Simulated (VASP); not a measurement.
# Pb (I4/mmm) in VASP: a series of runs

Runs on Pb. Level: PBEsol. Tasks: single point.

All numbers are computed with VASP 6.6.1; they aren't measurements. Logs are shortened: lines on timing, memory, paths and dates and some standing lists are left out, and cuts for length are marked.

## Step 1: The cell of the first run

The structure is tetragonal, space group I4/mmm (No. 139). Conventional cell: a = 4.071 Å, b = 4.071 Å, c = 3.745 Å, α = 90.00°, β = 90.00°, γ = 90.00°. Within 4.5 Å of Pb (site symmetry 4/mmm) lie 14 Pb at 3.43 to 4.07 Å.

## Step 2: Single point, PBEsol

Contents of INCAR:

```
SYSTEM = Pb
ALGO = Fast
EDIFF = 1E-6
ENCUT = 520
GGA = PS
ISIF = 2
ISMEAR = 0
LASPH = .TRUE.
LCHARG = .TRUE.
LELF = .TRUE.
LREAL = .FALSE.
LVHAR = .TRUE.
LWAVE = .FALSE.
NBANDS = 13
NELM = 80
PREC = Accurate
SIGMA = 0.15
```

Contents of KPOINTS:

```
k-points
0
G
  18 18 18
  0 0 0
```

Contents of POSCAR:

```
Pb
1.0
   -2.0354537430      2.0354537430      1.8726174435
    2.0354537430     -2.0354537430      1.8726174435
    2.0354537430      2.0354537430     -1.8726174435
Pb
1
Direct
    0.0000000000      0.0000000000      0.0000000000
```

Potentials or basis: VASP PAW PBE potentials, release 64 (Pb_d).

The run is started by

```
cat potpaw_PBE.64/Pb_d/POTCAR > POTCAR
mpirun -np 1 vasp_std > vasp.out
```

OUTCAR:

```text
SYSTEM = Pb
   EDIFF = 1E-6
   ENCUT = 520
   GGA = PS
   ISIF = 2
   ISMEAR = 0
   LASPH = .TRUE.
   LREAL = .FALSE.
   NELM = 80
   PREC = Accurate

 ion  position               nearest neighbor table
   1  0.000  0.000  0.000-

  LATTYP: Found a body centered tetragonal cell.
 ALAT       =     4.0709074860
 C/A-ratio  =     0.9200000000

  Lattice vectors:

 A1 = (  -2.0354537430,   2.0354537430,   1.8726174435)
 A2 = (   2.0354537430,  -2.0354537430,   1.8726174435)
 A3 = (   2.0354537430,   2.0354537430,  -1.8726174435)

Analysis of symmetry for initial positions (statically):
=====================================================================
 Subroutine PRICEL returns:
 Original cell was already a primitive cell.

 Routine SETGRP: Setting up the symmetry group for a
 body centered tetragonal supercell.

 Subroutine GETGRP returns: Found 16 space group operations
 (whereof 16 operations were pure point group operations)
 out of a pool of 16 trial point group operations.

The static configuration has the point symmetry D_4h.

Analysis of symmetry for dynamics (positions and initial velocities):
=====================================================================
 Subroutine PRICEL returns:
 Original cell was already a primitive cell.

 Routine SETGRP: Setting up the symmetry group for a
 body centered tetragonal supercell.

 Subroutine GETGRP returns: Found 16 space group operations
 (whereof 16 operations were pure point group operations)
 out of a pool of 16 trial point group operations.

The dynamic configuration has the point symmetry D_4h.

 Subroutine INISYM returns: Found 16 space group operations
 (whereof 16 operations are pure point group operations),
 and found     1 'primitive' translations

----------------------------------------------------------------------------------------

                                     Primitive cell

  volume of cell :      31.0336

  direct lattice vectors                    reciprocal lattice vectors
    -2.035453743  2.035453743  1.872617444     0.000000000  0.245645474  0.267005950
     2.035453743 -2.035453743  1.872617444     0.245645474  0.000000000  0.267005950
     2.035453743  2.035453743 -1.872617444     0.245645474  0.245645474  0.000000000

  length of vectors
     3.434070467  3.434070467  3.434070467     0.362813832  0.362813832  0.347395161

  position of ions in fractional coordinates (direct lattice)
     0.000000000  0.000000000  0.000000000

  ion indices of the primitive-cell ions
   primitive index   ion index
                 1           1

----------------------------------------------------------------------------------------

 KPOINTS: k-points

Automatic generation of k-mesh.
 Grid dimensions read from file:
 generate k-points for:   18   18   18

 Generating k-lattice:

  Cartesian coordinates                     Fractional coordinates (reciprocal lattice)
     0.000000000  0.013646971  0.014833664     0.055555556  0.000000000  0.000000000
     0.013646971  0.000000000  0.014833664     0.000000000  0.055555556  0.000000000
     0.013646971  0.013646971  0.000000000     0.000000000  0.000000000  0.055555556

  Length of vectors
     0.020156324  0.020156324  0.019299731

  Shift w.r.t. Gamma in fractional coordinates (k-lattice)
     0.000000000  0.000000000  0.000000000

 Subroutine IBZKPT returns following result:
 ===========================================

 Found    480 irreducible k-points:

 Following reciprocal coordinates:
            Coordinates               Weight
  0.000000  0.000000  0.000000      1.000000
  0.055556  0.000000 -0.000000      8.000000
  0.111111  0.000000 -0.000000      8.000000
  0.166667  0.000000  0.000000      8.000000
  0.222222  0.000000 -0.000000      8.000000
  0.277778  0.000000  0.000000      8.000000
[... 16 lines left out ...]
 -0.277778  0.055556  0.000000     16.000000
 -0.222222  0.055556  0.000000     16.000000
 [... further k-points ...]
   k-points           NKPTS =    480   k-points in BZ     NKDIM =    480   number of bands    NBANDS=     13
   number of dos      NEDOS =    301   number of ions     NIONS =      1
   total plane-waves  NPLWV =  21952
   dimension x,y,z NGX =    28 NGY =   28 NGZ =   28
   dimension x,y,z NGXF=    56 NGYF=   56 NGZF=   56
   ions per type =               1
   NGX,Y,Z   is equivalent  to a cutoff of  13.56, 13.56, 13.56 a.u.
   NGXF,Y,Z  is equivalent  to a cutoff of  27.11, 27.11, 27.11 a.u.
 SYSTEM =  Pb
   PREC   = accura    normal or accurate (medium, high low for compatibility)
   ISTART =      0    job   : 0-new  1-cont  2-samecut
   ICHARG =      2    charge: 1-file 2-atom 10-const
   ISPIN  =      1    spin polarized calculation?
   LNONCOLLINEAR =      F non collinear calculations
   LSORBIT =      F    spin-orbit coupling
   LASPH  =      T    aspherical Exc in radial PAW
   ENCUT  =  520.0 eV  38.22 Ry    6.18 a.u.   6.39  6.39  6.39*2*pi/ulx,y,z
   NELM   =     80;   NELMIN=  2; NELMDL= -5     # of ELM steps
   EDIFF  = 0.1E-05   stopping-criterion for ELM
   LREAL  =      F    real-space projection
   EDIFFG = 0.1E-04   stopping-criterion for IOM
   NSW    =      0    number of steps for IOM
   IBRION =     -1    ionic relax: 0-MD 1-quasi-New 2-CG
   NFREE  =      0    steps in history (QN), initial steepest desc. (CG)
   ISIF   =      2    stress and relaxation
   ISYM   =      2    0-nonsym 1-usesym 2-fastsym
   POTIM  = 0.5000    time-step for ionic-motion
   TEBEG  =    0.0;   TEEND  =   0.0 temperature during run
   PSTRESS=    0.0 pullay stress
   NELECT =      14.0000    total number of electrons
   NUPDOWN=      -1.0000    fix difference up-down
   EMIN   =  10.00;   EMAX   =-10.00  energy-range for DOS
   EFERMI =   0.00;   METHOD = LEGACY
   ISMEAR =     0;   SIGMA  =   0.15  broadening in eV -4-tet -1-fermi 0-gaus
   EFERMI_NEDOS =   21; number of points for ismear=-14 and -15
   IALGO  =     68    algorithm
   IMIX   =      4    mixing-type and parameters
     AMIX     =   0.40;   BMIX     =  1.00
     AMIX_MAG =   1.60;   BMIX_MAG =  1.00
  volume/ion in A,a.u.               =      31.03       209.42
  Fermi-wavevector in a.u.,A,eV,Ry     =   1.255568  2.372680 21.448927  1.576452
  Thomas-Fermi vector in A             =   2.389319
   LORBIT       =      0    0 simple, 1 ext, 2 COOP (PROOUT), +10 PAW based schemes
   GGA     = PS    functional components
   LHFCALC =     F    Hartree Fock is set to
   AEXX    =    0.0000 exact exchange contribution
   IVDW    =     0    specifies the selected vdW correction
   LEPSILON=     F    determine dielectric tensor
   LRPA    =     F    only Hartree local field effects (RPA)
 non-spin polarized calculation
 RMM-DIIS sequential band-by-band and
 Gauss-broadening in eV      SIGMA  =   0.15
  energy-cutoff  :      520.00
  volume of cell :       31.03
 maximum number of plane-waves:       863
 NGX is ok and might be reduce to    28

 number of electron      14.0000001 magnetization

 Free energy of the ion-electron system (eV)
  ---------------------------------------------------
  ext. energy  EPLUGINS =         0.00000000
  ---------------------------------------------------
  free energy    TOTEN  =        -3.96501147 eV

  energy without entropy =       -3.95863870  energy(sigma->0) =       -3.96182509

 E-fermi :   6.8211     XC(G=0): -10.2319

 val. band max:        6.8197448863   @ k =   0.4444   0.2778   0.0556
 cond. band min:       6.8347730555   @ k =  -0.2778  -0.2778   0.2778
 fundamental gap:      0.0150281692
 Fermi energy:         6.8210749697

 k-point     1 :       0.0000    0.0000    0.0000
  band No.  band energies     occupation
      1     -10.2124      2.00000
      2     -10.1597      2.00000
      3     -10.1597      2.00000
      4      -9.9953      2.00000
      5      -9.9327      2.00000
      6      -4.7748      2.00000
      7      13.9823      0.00000
      8      13.9823      0.00000
      9      14.6925      0.00000
     10      17.8004      0.00000
     11      17.8004      0.00000
     12      18.0625      0.00000
     13      18.6629      0.00000

 k-point     2 :       0.0556    0.0000   -0.0000
  band No.  band energies     occupation
      1     -10.2083      2.00000
      2     -10.1575      2.00000
      3     -10.1559      2.00000
      4      -9.9942      2.00000
      5      -9.9354      2.00000
      6      -4.7114      2.00000
      7      13.5558      0.00000
      8      13.7681      0.00000
      9      14.3311      0.00000
     10      17.4011      0.00000
     11      17.5867      0.00000
     12      18.3791      0.00000
     13      18.5307      0.00000

 k-point     3 :       0.1111    0.0000   -0.0000
  band No.  band energies     occupation
      1     -10.2049      2.00000
      2     -10.1519      2.00000
      3     -10.1361      2.00000
      4      -9.9910      2.00000
      5      -9.9426      2.00000
      6      -4.5210      2.00000
      7      12.2524      0.00000
      8      13.2311      0.00000
      9      13.8479      0.00000
     10      16.6295      0.00000
     11      17.1438      0.00000
     12      18.1992      0.00000
     13      19.4865      0.00000

 k-point     4 :       0.1667    0.0000    0.0000
  band No.  band energies     occupation
      1     -10.2113      2.00000
      2     -10.1462      2.00000
      3     -10.0939      2.00000
      4      -9.9853      2.00000
      5      -9.9523      2.00000
      6      -4.2040      2.00000
      7      10.6109      0.00000
      8      12.5522      0.00000
      9      13.3449      0.00000
     10      15.8913      0.00000
     11      16.6777      0.00000
     12      18.2723      0.00000
     13      20.4321      0.00000

 k-point     5 :       0.2222    0.0000   -0.0000
  band No.  band energies     occupation
      1     -10.2239      2.00000
      2     -10.1447      2.00000
      3     -10.0365      2.00000
      4      -9.9771      2.00000
      5      -9.9611      2.00000
      6      -3.7624      2.00000
      7       8.9193      0.00000
      8      11.8576      0.00000
      9      12.8404      0.00000
     10      15.2667      0.00000
     11      16.2618      0.00000
     12      18.5355      0.00000
     13      20.9946      0.00000
[... 257 lines left out ...]
 k-point    22 :      -0.3333    0.0556   -0.0000
  band No.  band energies     occupation
      1     -10.2403      2.00000
      2     -10.1525      2.00000
      3      -9.9733      2.00000
      4      -9.9657      2.00000
      5      -9.9393      2.00000
      6      -2.8729      2.00000
      7       6.5739      1.98020
      8      10.5161      0.00000
      9      11.9856      0.00000
     10      14.9004      0.00000
     11      16.3099      0.00000
     12      19.5481      0.00000
     13      21.1949      0.00000

 k-point    23 :      -0.2778    0.0556    0.0000
  band No.  band energies     occupation
      1     -10.2259      2.00000
      2     -10.1455      2.00000
      3     -10.0031      2.00000
      4      -9.9810      2.00000
      5      -9.9624      2.00000
      6      -3.4785      2.00000
      7       8.1194      0.00000
      8      11.0996      0.00000
      9      12.4454      0.00000
     10      15.3072      0.00000
     11      16.6477      0.00000
     12      18.9802      0.00000
     13      20.9486      0.00000

 k-point    24 :      -0.2222    0.0556    0.0000
  band No.  band energies     occupation
      1     -10.2125      2.00000
      2     -10.1463      2.00000
      3     -10.0591      2.00000
      4      -9.9925      2.00000
      5      -9.9545      2.00000
      6      -3.9738      2.00000
      7       9.7015      0.00000
      8      11.8231      0.00000
      9      12.9742      0.00000
     10      15.8162      0.00000
     11      17.0057      0.00000
     12      18.5523      0.00000
     13      20.5961      0.00000

 [... further k-points ...]

------------------------ aborting loop because EDIFF is reached ----------------------------------------

  FORCE on cell =-STRESS in cart. coord.  units (eV):
  Direction    XX          YY          ZZ          XY          YZ          ZX
  --------------------------------------------------------------------------------------
  -------------------------------------------------------------------------------------
  Total       -0.2382984     -0.2382984     -0.4578161      0.0000000      0.0000000      0.0000000
  in kB      -12.3026939    -12.3026939    -23.6357916      0.0000000      0.0000000      0.0000000
  external PRESSURE =     -16.0803932 kB  Pullay stress =       0.0000000 kB

 VOLUME and BASIS-vectors are now :
 -----------------------------------------------------------------------------
  energy-cutoff  :      520.00
  volume of cell :       31.03
      direct lattice vectors                 reciprocal lattice vectors
    -2.035453743  2.035453743  1.872617444     0.000000000  0.245645474  0.267005950
     2.035453743 -2.035453743  1.872617444     0.245645474  0.000000000  0.267005950
     2.035453743  2.035453743 -1.872617444     0.245645474  0.245645474  0.000000000

 POSITION                                       TOTAL-FORCE (eV/Angst)
 -----------------------------------------------------------------------------------
      0.00000      0.00000      0.00000         0.000000      0.000000      0.000000
 -----------------------------------------------------------------------------------
    total drift:                               -0.000000     -0.000000     -0.000000

  FREE ENERGIE OF THE ION-ELECTRON SYSTEM (eV)
  ---------------------------------------------------
  free  energy   TOTEN  =        -3.9650114686 eV

  energy  without entropy=       -3.9586387045  energy(sigma->0) =       -3.96182509
```

Run time: 82 s. Hardware: 1 thread of Intel Xeon 6975P-C (Granite Rapids), shared host; peak memory 0.3 GiB.

What came out:

- Free energy: -3.9650 eV
- Pressure: -1.6 GPa
- Band gap on the k mesh: zero (bands 7 and 8 overlap by 9.07 eV)

Caveat: the PAW data sets were made with another functional, which shifts forces and pressure a little; spin-orbit coupling is left out, which moves the levels of the heavy elements.

(Part 1 of 2 ends here.)
